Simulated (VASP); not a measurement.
# Co3Si (P6_3/mmc) in VASP: further runs, part 2 of 2

VASP 6.6.1. Earlier steps stand in the parts before.

### 3 Relaxation of shape and atoms at fixed volume, PBEsol (9.19 Å³/atom)

This run uses another cell than the first one, of 9.19 Å³/atom.

Input file INCAR:

```
PREC = Accurate ; ENCUT = 600
EDIFF = 1E-6 ; ISMEAR = 0
SIGMA = 0.1 ; LREAL = False
LASPH = True ; NELM = 80
ALGO = Fast ; ISIF = 4
LWAVE = False ; LCHARG = False
GGA = PS ; IBRION = 2
NSW = 50 ; EDIFFG = -0.01
```

Input file KPOINTS:

```
Automatic mesh
0
Gamma
  12 12 10
```

Input file POSCAR:

```
Co3Si
1.0
    4.7353763396      0.0000000000      0.0000000000
   -2.3676881698      4.1009562066      0.0000000000
    0.0000000000      0.0000000000      3.7871591850
Co Si
6 2
Direct
    0.1664728971      0.3329457942      0.7500000000
    0.6670542058      0.8335271029      0.7500000000
    0.1664728971      0.8335271029      0.7500000000
    0.8335271029      0.6670542058      0.2500000000
    0.3329457942      0.1664728971      0.2500000000
    0.8335271029      0.1664728971      0.2500000000
    0.6666666667      0.3333333333      0.7500000000
    0.3333333333      0.6666666667      0.2500000000
```

Potentials or basis: VASP PAW PBE potentials, release 64 (Co, Si).

On the command line:

```sh
$ cat potpaw_PBE.64/Co/POTCAR potpaw_PBE.64/Si/POTCAR > POTCAR
$ mpirun -np 1 vasp_std > vasp.out
```

OUTCAR:

```text
PREC = Accurate
   ENCUT = 600
   EDIFF = 1E-6
   ISMEAR = 0
   LREAL = False
   LASPH = True
   NELM = 80
   ISIF = 4
   GGA = PS
   IBRION = 2
   NSW = 50
   EDIFFG = -0.01

 ion  position               nearest neighbor table
   1  0.166  0.333  0.750-   5 2.33   6 2.33   5 2.33   6 2.33   8 2.34   8 2.34   2 2.36   3 2.36
                             7 2.37   7 2.37   3 2.37   2 2.37
   2  0.667  0.834  0.750-   4 2.33   4 2.33   6 2.33   6 2.33   8 2.34   8 2.34   3 2.36   1 2.36
                             7 2.37   7 2.37   3 2.37   1 2.37
   3  0.166  0.834  0.750-   4 2.33   4 2.33   5 2.33   5 2.33   8 2.34   8 2.34   2 2.36   1 2.36
                             7 2.37   7 2.37   2 2.37   1 2.37
   4  0.834  0.667  0.250-   2 2.33   3 2.33   2 2.33   3 2.33   7 2.34   7 2.34   5 2.36   6 2.36
                             8 2.37   8 2.37   6 2.37   5 2.37
   5  0.333  0.166  0.250-   1 2.33   1 2.33   3 2.33   3 2.33   7 2.34   7 2.34   6 2.36   4 2.36
                             8 2.37   8 2.37   6 2.37   4 2.37
   6  0.834  0.166  0.250-   1 2.33   1 2.33   2 2.33   2 2.33   7 2.34   7 2.34   5 2.36   4 2.36
                             8 2.37   8 2.37   5 2.37   4 2.37
   7  0.667  0.333  0.750-   6 2.34   6 2.34   5 2.34   5 2.34   4 2.34   4 2.34   1 2.37   2 2.37
                             3 2.37   3 2.37   1 2.37   2 2.37
   8  0.333  0.667  0.250-   3 2.34   3 2.34   2 2.34   2 2.34   1 2.34   1 2.34   4 2.37   5 2.37
                             6 2.37   6 2.37   4 2.37   5 2.37

  LATTYP: Found a hexagonal cell.
 ALAT       =     4.7353763396
 C/A-ratio  =     0.7997588604

  Lattice vectors:

 A1 = (   4.7353763396,   0.0000000000,   0.0000000000)
 A2 = (  -2.3676881698,   4.1009562066,   0.0000000000)
 A3 = (   0.0000000000,   0.0000000000,   3.7871591850)

Analysis of symmetry for initial positions (statically):
=====================================================================
 Subroutine PRICEL returns:
 Original cell was already a primitive cell.

 Routine SETGRP: Setting up the symmetry group for a
 hexagonal supercell.

 Subroutine GETGRP returns: Found 24 space group operations
 (whereof 12 operations were pure point group operations)
 out of a pool of 24 trial point group operations.

The static configuration has the point symmetry D_3d.
 The point group associated with its full space group is D_6h.

Analysis of symmetry for dynamics (positions and initial velocities):
=====================================================================
 Subroutine PRICEL returns:
 Original cell was already a primitive cell.

 Routine SETGRP: Setting up the symmetry group for a
 hexagonal supercell.

 Subroutine GETGRP returns: Found 24 space group operations
 (whereof 12 operations were pure point group operations)
 out of a pool of 24 trial point group operations.

The dynamic configuration has the point symmetry D_3d.
 The point group associated with its full space group is D_6h.

 Subroutine INISYM returns: Found 24 space group operations
 (whereof 12 operations are pure point group operations),
 and found     1 'primitive' translations

----------------------------------------------------------------------------------------

                                     Primitive cell

  volume of cell :      73.5450

  direct lattice vectors                    reciprocal lattice vectors
[... 83 lines left out ...]
   total plane-waves  NPLWV =  48000
   dimension x,y,z NGX =    40 NGY =   40 NGZ =   30
   dimension x,y,z NGXF=    80 NGYF=   80 NGZF=   60
   ions per type =               6   2
   NGX,Y,Z   is equivalent  to a cutoff of  14.04, 14.04, 13.17 a.u.
   NGXF,Y,Z  is equivalent  to a cutoff of  28.09, 28.09, 26.34 a.u.
 SYSTEM =  unknown system
   PREC   = accura    normal or accurate (medium, high low for compatibility)
   ISTART =      0    job   : 0-new  1-cont  2-samecut
   ICHARG =      2    charge: 1-file 2-atom 10-const
   ISPIN  =      1    spin polarized calculation?
   LNONCOLLINEAR =      F non collinear calculations
   LSORBIT =      F    spin-orbit coupling
   LASPH  =      T    aspherical Exc in radial PAW
   ENCUT  =  600.0 eV  44.10 Ry    6.64 a.u.   9.46  9.46  7.56*2*pi/ulx,y,z
   NELM   =     80;   NELMIN=  2; NELMDL= -5     # of ELM steps
   EDIFF  = 0.1E-05   stopping-criterion for ELM
   LREAL  =      F    real-space projection
   EDIFFG = -.1E-01   stopping-criterion for IOM
   NSW    =     50    number of steps for IOM
   IBRION =      2    ionic relax: 0-MD 1-quasi-New 2-CG
   NFREE  =      1    steps in history (QN), initial steepest desc. (CG)
   ISIF   =      4    stress and relaxation
   ISYM   =      2    0-nonsym 1-usesym 2-fastsym
   POTIM  = 0.5000    time-step for ionic-motion
   TEBEG  =    0.0;   TEEND  =   0.0 temperature during run
   PSTRESS=    0.0 pullay stress
   NELECT =      62.0000    total number of electrons
   NUPDOWN=      -1.0000    fix difference up-down
   EMIN   =  10.00;   EMAX   =-10.00  energy-range for DOS
   EFERMI =   0.00;   METHOD = LEGACY
   ISMEAR =     0;   SIGMA  =   0.10  broadening in eV -4-tet -1-fermi 0-gaus
   EFERMI_NEDOS =   21; number of points for ismear=-14 and -15
   IALGO  =     68    algorithm
   IMIX   =      4    mixing-type and parameters
     AMIX     =   0.40;   BMIX     =  1.00
     AMIX_MAG =   1.60;   BMIX_MAG =  1.00
  volume/ion in A,a.u.               =       9.19        62.04
  Fermi-wavevector in a.u.,A,eV,Ry     =   1.546516  2.922491 32.541201  2.391711
  Thomas-Fermi vector in A             =   2.651741
   LORBIT       =      0    0 simple, 1 ext, 2 COOP (PROOUT), +10 PAW based schemes
   GGA     = PS    functional components
   LHFCALC =     F    Hartree Fock is set to
   AEXX    =    0.0000 exact exchange contribution
   IVDW    =     0    specifies the selected vdW correction
   LEPSILON=     F    determine dielectric tensor
   LRPA    =     F    only Hartree local field effects (RPA)
 conjugate gradient relaxation of ions
 non-spin polarized calculation
 RMM-DIIS sequential band-by-band and
 Gauss-broadening in eV      SIGMA  =   0.10
  energy-cutoff  :      600.00
  volume of cell :       73.55
 maximum number of plane-waves:      2488
 NGX is ok and might be reduce to    40
   NGX = 19   NGY = 19   NGZ = 15

--------------------------------------- Ionic step        1  -------------------------------------------

 number of electron      61.9999985 magnetization

 Free energy of the ion-electron system (eV)
  ---------------------------------------------------
  ext. energy  EPLUGINS =         0.00000000
  ---------------------------------------------------
  free energy    TOTEN  =       -60.16597033 eV

  energy without entropy =      -60.12270935  energy(sigma->0) =      -60.14433984

------------------------ aborting loop because EDIFF is reached ----------------------------------------

  FORCE on cell =-STRESS in cart. coord.  units (eV):
  Direction    XX          YY          ZZ          XY          YZ          ZX
  --------------------------------------------------------------------------------------
  -------------------------------------------------------------------------------------
  Total       14.3484851     14.3484851     14.4950664      0.0000000     -0.0000000      0.0000000
  in kB      312.5816227    312.5816227    315.7748953      0.0000000     -0.0000000      0.0000000
  external PRESSURE =     313.6460469 kB  Pullay stress =       0.0000000 kB
[... 71 lines left out ...]
--------------------------------------- Ionic step        3  -------------------------------------------

 number of electron      61.9999986 magnetization

 Free energy of the ion-electron system (eV)
  ---------------------------------------------------
  ext. energy  EPLUGINS =         0.00000000
  ---------------------------------------------------
  free energy    TOTEN  =       -60.16609316 eV

  energy without entropy =      -60.12300135  energy(sigma->0) =      -60.14454726

 E-fermi :  13.5835     XC(G=0): -14.2326

 val. band max:       13.5828708298   @ k =   0.3333   0.0833   0.4000
 cond. band min:      13.5842962208   @ k =   0.2500   0.0833   0.3000
 fundamental gap:      0.0014253910
 Fermi energy:        13.5834892537

 k-point     1 :       0.0000    0.0000    0.0000
  band No.  band energies     occupation
      1       0.6356      2.00000
      2       4.7473      2.00000
      3       7.9185      2.00000
      4       8.2911      2.00000
      5       8.2911      2.00000
      6       8.3068      2.00000
[... 949 lines left out ...]
     36      16.6931      0.00000
     37      17.0098      0.00000

 [... further k-points ...]

------------------------ aborting loop because EDIFF is reached ----------------------------------------

  FORCE on cell =-STRESS in cart. coord.  units (eV):
  Direction    XX          YY          ZZ          XY          YZ          ZX
  --------------------------------------------------------------------------------------
  -------------------------------------------------------------------------------------
  Total       14.3735782     14.3735782     14.4134416      0.0000000      0.0000000      0.0000000
  in kB      313.1282758    313.1282759    313.9966988      0.0000000      0.0000000      0.0000000
  external PRESSURE =     313.4177502 kB  Pullay stress =       0.0000000 kB
[... 23 lines left out ...]
  FREE ENERGIE OF THE ION-ELECTRON SYSTEM (eV)
  ---------------------------------------------------
  free  energy   TOTEN  =       -60.1660931608 eV

  energy  without entropy=      -60.1230013507  energy(sigma->0) =      -60.14454726

 reached required accuracy - stopping structural energy minimisation
```

Run time: 18 min. Hardware: 1 thread of Intel Xeon Platinum 8259CL at 2.50GHz (Skylake/Cascade Lake), shared host; peak memory 0.43 GiB.

Results:

```yaml
Free_energy: -60.1661 eV
Energy_gained_by_relaxing: 0.0 meV/atom
Ionic_steps: 3
Pressure_after_relaxing: 31.3 GPa
Band_gap_on_the_k_mesh: zero (bands 31 and 32 overlap by 0.68 eV)
```

The path:
| step | energy change (eV) | largest force (eV/Å) | pressure (GPa) | volume (Å³) |
| --- | --- | --- | --- | --- |
| 1 | 0.0000 | 0.0331 | 31.36 | 73.55 |
| 2 | -0.0001 | 0.0261 | 31.42 | 73.55 |
| 3 | -0.0001 | 0.0009 | 31.34 | 73.55 |

Final structure:
```
Co Si
1.0
     4.73454    0.00000    0.00000
    -2.36727    4.10023    0.00000
     0.00000    0.00000    3.78850
Co Si
6 2
Direct
  0.16636 0.33271 0.75000
  0.66729 0.83364 0.75000
  0.16636 0.83364 0.75000
  0.83364 0.66729 0.25000
  0.33271 0.16636 0.25000
  0.83364 0.16636 0.25000
  0.66667 0.33333 0.75000
  0.33333 0.66667 0.25000
```

Caveat: the PAW data sets were made with another functional, which shifts forces and pressure a little; the run has no spin polarisation. Spin polarisation is off, so any magnetic state and its effect on volume and gap are missing.
